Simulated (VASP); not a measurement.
# P in VASP: further runs, part 2 of 2

VASP 6.6.1. The steps go on from the part before.

## 3. Single point, PBE

This run uses another cell than the first one.

INCAR

```
SYSTEM = P
PREC = Accurate ; ENCUT = 400
EDIFF = 1E-6 ; ISMEAR = -1
SIGMA = 0.02 ; LREAL = .False.
LASPH = .True. ; NELM = 120
ALGO = Normal ; ISIF = 2
LWAVE = .False. ; LCHARG = .False.
LDIPOL = .True. ; IDIPOL = 3
DIPOL = 0.5 0.5 0.500 ; GGA = PE
NBANDS = 8 ; GGA_COMPAT = .False.
NELMDL = -8
```

KPOINTS

```
regular mesh
0
Gamma
  15 15 1
  0 0 0
```

POSCAR

```
P
1.0
    2.2809283490      0.0000000000      0.0000000000
    0.0000000000      2.2809283490      0.0000000000
    0.0000000000      0.0000000000     16.0000000000
P
1
Direct
    0.0000000000      0.0000000000      0.5000000000
```

Potentials or basis: VASP PAW PBE potentials, release 64 (P).

On the command line:

```sh
> cat potpaw_PBE.64/P/POTCAR > POTCAR
> mpirun -np 1 vasp_std > vasp.out
```

Run time: 16 s. Hardware: 1 thread of Intel Xeon (Emerald Rapids), shared host; peak memory 0.16 GiB.

It converged, with:

```
Free energy            : -4.8650 eV
Band gap on the k mesh : zero (an odd number of electrons rules out a gap without spin polarisation)
```

Levels at points of the mesh, in eV from the Fermi level:
| k point | band 1 | band 2 | band 3 | band 4 | band 5 | band 6 | band 7 |
| --- | --- | --- | --- | --- | --- | --- | --- |
| (0.00, 0.00, 0.00) | -15.09 | -4.70 | 3.26 | 4.86 | 5.23 | 7.15 | 7.17 |

Caveat: an odd number of electrons without spin polarisation forces a metal; a magnetic or distorted state may lie lower.

## 4. Single point, PBE (plane stretched by 1.03)

INCAR

```
SYSTEM = P
ALGO = Normal ; DIPOL = 0.5 0.5 0.500
EDIFF = 1E-6 ; ENCUT = 400
GGA = PE ; GGA_COMPAT = .False.
IDIPOL = 3 ; ISIF = 2
ISMEAR = -1 ; LASPH = .True.
LCHARG = .False. ; LDIPOL = .True.
LREAL = .False. ; LWAVE = .False.
NBANDS = 8 ; NELM = 120
NELMDL = -8 ; PREC = Accurate
SIGMA = 0.02
```

KPOINTS

```
k-points
0
Gamma
  15 15 1
  0 0 0
```

POSCAR

```
P
1.0
    2.3493561995      0.0000000000      0.0000000000
    0.0000000000      2.3493561995      0.0000000000
    0.0000000000      0.0000000000     16.0000000000
P
1
Direct
    0.0000000000      0.0000000000      0.5000000000
```

Potentials or basis: VASP PAW PBE potentials, release 64 (P).

On the command line:

```sh
> cat potpaw_PBE.64/P/POTCAR > POTCAR
> mpirun -np 1 vasp_std > vasp.out
```

OUTCAR:

```text
SYSTEM = P
   EDIFF = 1E-6
   ENCUT = 400
   GGA = PE
   ISIF = 2
   ISMEAR = -1
   LASPH = .True.
   LREAL = .False.
   NELM = 120
   NELMDL = -8
   PREC = Accurate

 ion  position               nearest neighbor table
   1  0.000  0.000  0.500-

  LATTYP: Found a simple tetragonal cell.
 ALAT       =     2.3493561995
 C/A-ratio  =     6.8103763931

  Lattice vectors:

 A1 = (   2.3493561995,   0.0000000000,   0.0000000000)
 A2 = (   0.0000000000,   2.3493561995,   0.0000000000)
 A3 = (   0.0000000000,   0.0000000000,  16.0000000000)

Analysis of symmetry for initial positions (statically):
=====================================================================
 Subroutine PRICEL returns:
 Original cell was already a primitive cell.

 Routine SETGRP: Setting up the symmetry group for a
 simple tetragonal supercell.

 Subroutine GETGRP returns: Found 16 space group operations
 (whereof 16 operations were pure point group operations)
 out of a pool of 16 trial point group operations.

The static configuration has the point symmetry D_4h.

Analysis of symmetry for dynamics (positions and initial velocities):
[... 172 lines left out ...]
      3       0.7131      0.00000
      4       2.2225      0.00000
      5       2.5984      0.00000
      6       4.5177      0.00000
      7       4.5646      0.00000
      8       5.3681      0.00000
[... 243 lines left out ...]
 k-point    24 :       0.3333    0.2000    0.0000
  band No.  band energies     occupation
      1     -13.5374      2.00000
      2      -5.3024      2.00000
      3      -3.6417      2.00000
      4       1.2370      0.00000
      5       4.8809      0.00000
      6       5.6668      0.00000
      7       6.6900      0.00000
      8       6.7203      0.00000

 [... further k-points ...]

------------------------ aborting loop because EDIFF is reached ----------------------------------------

 vacuum level on the upper side and lower side of the slab       (xc-potential included)        -0.183        -0.183

  FORCE on cell =-STRESS in cart. coord.  units (eV):
  Direction    XX          YY          ZZ          XY          YZ          ZX
  --------------------------------------------------------------------------------------
  -------------------------------------------------------------------------------------
  Total       -0.8540807     -0.8540807     -0.0013719      0.0000000     -0.0000000      0.0000000
  in kB      -15.4950069    -15.4950069     -0.0248888      0.0000000     -0.0000000      0.0000000
  external PRESSURE =     -10.3383009 kB  Pullay stress =       0.0000000 kB

 VOLUME and BASIS-vectors are now :
 -----------------------------------------------------------------------------
  energy-cutoff  :      400.00
  volume of cell :       88.31
      direct lattice vectors                 reciprocal lattice vectors
     2.349356199  0.000000000  0.000000000     0.425648525  0.000000000  0.000000000
     0.000000000  2.349356199  0.000000000     0.000000000  0.425648525  0.000000000
     0.000000000  0.000000000 16.000000000     0.000000000  0.000000000  0.062500000

 POSITION                                       TOTAL-FORCE (eV/Angst)
 -----------------------------------------------------------------------------------
      0.00000      0.00000      8.00000         0.000000      0.000000      0.000000
 -----------------------------------------------------------------------------------
    total drift:                                0.000000      0.000000      0.000000

  FREE ENERGIE OF THE ION-ELECTRON SYSTEM (eV)
  ---------------------------------------------------
  free  energy   TOTEN  =        -4.8538435815 eV

  energy  without entropy=       -4.8526303625  energy(sigma->0) =       -4.85323697

 vacuum level on the upper side and lower side of the slab         2.266         2.266
```

OSZICAR:

```text
N       E                     dE             d eps       ncg     rms          rms(c)
DAV:   1     0.196669467428E+02    0.19667E+02   -0.16010E+03   584   0.317E+02
DAV:   2    -0.392960483568E+01   -0.23597E+02   -0.19558E+02   792   0.581E+01
DAV:   3    -0.487119329333E+01   -0.94159E+00   -0.93489E+00   832   0.169E+01
[... 12 lines left out ...]
DAV:  16    -0.485378537186E+01   -0.41381E-04   -0.60651E-06   744   0.841E-03    0.206E-03
DAV:  17    -0.485380280251E+01   -0.17431E-04   -0.67415E-07   720   0.245E-03    0.981E-04
DAV:  18    -0.485383607889E+01   -0.33276E-04   -0.45102E-06   728   0.527E-03    0.104E-03
DAV:  19    -0.485384296400E+01   -0.68851E-05   -0.40728E-07   648   0.168E-03    0.104E-03
DAV:  20    -0.485384358147E+01   -0.61747E-06   -0.13227E-08   800   0.338E-04
   1 F= -.48538436E+01 E0= -.48532370E+01  d E =-.121322E-02
```

Run time: 28 s. Hardware: 1 thread of Intel Xeon 8481C, shared host; peak memory 0.16 GiB.

What came out:

```
Free energy            : -4.8538 eV
Band gap on the k mesh : zero (an odd number of electrons rules out a gap without spin polarisation)
```

Levels at points of the mesh, in eV from the Fermi level:
```csv
k point,band 1,band 2,band 3,band 4,band 5
"(0.00, 0.00, 0.00)",-14.48,-4.28,3.50,5.01,5.39
```

Caveat: the cell differs from its parent crystal (plane stretched by 1.03); an odd number of electrons without spin polarisation forces a metal; a magnetic or distorted state may lie lower.

## 5. The runs side by side

```csv
cell,k mesh,gap on the mesh (eV)
"a = 2.281, b = 2.281, c = 23.800 Å, 1 atom",16 × 16 × 1,none
"a = 2.281, b = 2.281, c = 16.000 Å, 1 atom",15 × 15 × 1,none
"a = 2.349, b = 2.349, c = 16.000 Å, 1 atom",15 × 15 × 1,none
```

Alike in all rows: task single point; level PBE; potentials or basis VASP PAW PBE potentials, release 64 (P); no spin polarisation; cutoff (eV) 400; smearing fermi-dirac 0.02 eV.

Caveats: an odd number of electrons without spin polarisation forces a metal; a magnetic or distorted state may lie lower.

Total energies depend on the potentials used, so only differences within one code and one set of settings carry meaning.
